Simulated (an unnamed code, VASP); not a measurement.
## Cu: VASP beside the unnamed code

Contents of INCAR:

```
PREC = Accurate
ENCUT = 520
EDIFF = 1E-6
ISMEAR = 0
SIGMA = 0.15
LREAL = F
LASPH = T
NELM = 80
ALGO = Fast
ISIF = 2
LWAVE = F
LCHARG = T
GGA = PS
LELF = T
LVHAR = T
NBANDS = 18
```

File KPOINTS:

```
Automatic mesh
0
Gamma
  24 24 12
```

Contents of POSCAR:

```
Cu
1.0
    2.4537940917      0.0000000000      0.0000000000
   -1.2268970458      2.1250480190      0.0000000000
    0.0000000000      0.0000000000      4.3427247834
Cu
2
Direct
    0.3333333333      0.6666666667      0.2500000000
    0.6666666667      0.3333333333      0.7500000000
```

Input for the unnamed code:

```yaml
crystal:
  lattice:
    - [2.4537940917, 0.0, 0.0]
    - [-1.2268970458, 2.125048019, 0.0]
    - [0.0, 0.0, 4.3427247834]
  atoms:
    - { symbol: Cu, position: [0.3333333333, 0.6666666667, 0.25] }
    - { symbol: Cu, position: [0.6666666667, 0.3333333333, 0.75] }
basis:
  ecutwfc: 520.0
kpoints:
  mp_grid: { grid: [24, 24, 12] }
hamiltonian:
  xc: pbesol
  pseudopotentials: { kind: paw }
scf:
  occupations: { method: gaussian, width: 0.15 }
output:
  forces: true
  stress: true
  eigenvalues: true
  write_density: true
  write_potential: true
  elf: true
  volumetric_format: npy
```

Alike in both runs: task single point; functional PBEsol; k mesh 24 × 24 × 12; occupations gaussian, width 0.15 eV; no spin polarisation.

|  | VASP | unnamed code |
| --- | --- | --- |
| version | VASP 6.6.1 | unnamed code |
| potentials or method | VASP PAW PBE potentials, release 64 (Cu) | scalar-relativistic, plane waves, PAW |
| plane-wave cutoff (eV) | 520 | 520 |
| valence electrons in the cell | 22 | 38 |

The unnamed code gave:

```
gap on the k mesh at the Fermi level (eV)                     : none
pressure (GPa)                                                : 1.2
traceless stress, the component that is largest in VASP (GPa) : -10.27
```

Question: Estimate VASP's values.

Answer: gap on the k mesh at the Fermi level (eV): none; pressure (GPa): 1.8; traceless stress, the component that is largest in VASP (GPa): -10.32.

VASP's potentials were made for PBE, not for PBEsol. A gap of «none» marks a metal or a gap that the smearing closes. The functional is the same, so the differences come from potentials, cutoffs and numerics. VASP's potentials hold 22 valence electrons a cell and the unnamed code's 38, so a difference there can come from the potentials and not from the codes.

Run times:

|  | VASP | unnamed code |
| --- | --- | --- |
| wall time | not given | 31 s |
| run on | 1 core | 1 thread |
| processor | Intel Xeon Platinum 8488C (Sapphire Rapids) | Arm Neoverse N1 |
| launch command | `mpirun -np 1 vasp_std > vasp.out` | `dft run input.yaml --threads 1 --pin off --max-ram 2048MiB --backend cpu --events-out ev --progress --plain --runs-dir out` |

Each time is that of a single run on a host shared with other jobs, which can slow it. A time includes anything else that the run computed. The unnamed code was a development build. These times show the scale of the cost.
